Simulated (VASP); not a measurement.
Crystal: ZrS.

```
Zr S
1.0
     0.00000    2.58459    2.58459
     2.58459    0.00000    2.58459
     2.58459    2.58459    0.00000
Zr S
1 1
Direct
  0.00000 0.00000 0.00000
  0.50000 0.50000 0.50000
```

| Item | Value |
| --- | --- |
| Program | VASP 6.6.1 |
| Task | relaxation of cell and atoms |
| Functional | LDA |
| Potentials or basis | VASP PAW LDA potentials, release 64 (Zr_sv, S) |
| Cutoff | 500 eV |
| k mesh | 14 × 14 × 14 |
| Occupations | fermi-dirac, width 0.15 eV |
| Spin | no spin polarisation |

At the start: pressure -2.6 GPa; volume 17.27 Å³/atom.

Problem. How do energy, volume and symmetry change on relaxing?

Solution. Over 6 steps the energy falls by 2.4 meV/atom and the volume is 16.97 Å³/atom (-1.7 %); space group Fm-3m (No. 225, to 0.1 Å) before and after.

Step by step:
| step | energy change (eV) | largest force (eV/Å) | pressure (GPa) | volume (Å³) |
| --- | --- | --- | --- | --- |
| 1 | 0.0000 | 0.0000 | -2.57 | 34.53 |
| 2 | 0.0040 | 0.0000 | 3.74 | 33.16 |
| 3 | -0.0048 | 0.0000 | -0.02 | 33.94 |
| 4 | -0.0048 | 0.0000 | 0.04 | 33.93 |
| 5 | -0.0048 | 0.0000 | -0.04 | 33.95 |
| 6 | -0.0048 | 0.0000 | 0.00 | 33.94 |

Final structure:
```xyz
2
Lattice="0.0000 2.5697 2.5697 2.5697 0.0000 2.5697 2.5697 2.5697 0.0000" Properties=species:S:1:pos:R:3 pbc="T T T"
Zr    0.0000    2.5697    2.5697
S     2.5697    2.5697    2.5697
```

Caveat: the highest band is partly filled, so the run has too few bands.

Timing: the LDA cell relaxation behind this (2 atoms in its input) took 2.1 min of wall time on one MPI rank of Intel Xeon (Emerald Rapids). Launch command: `mpirun -np 1 vasp_std > vasp.out`. The host was shared with other jobs.
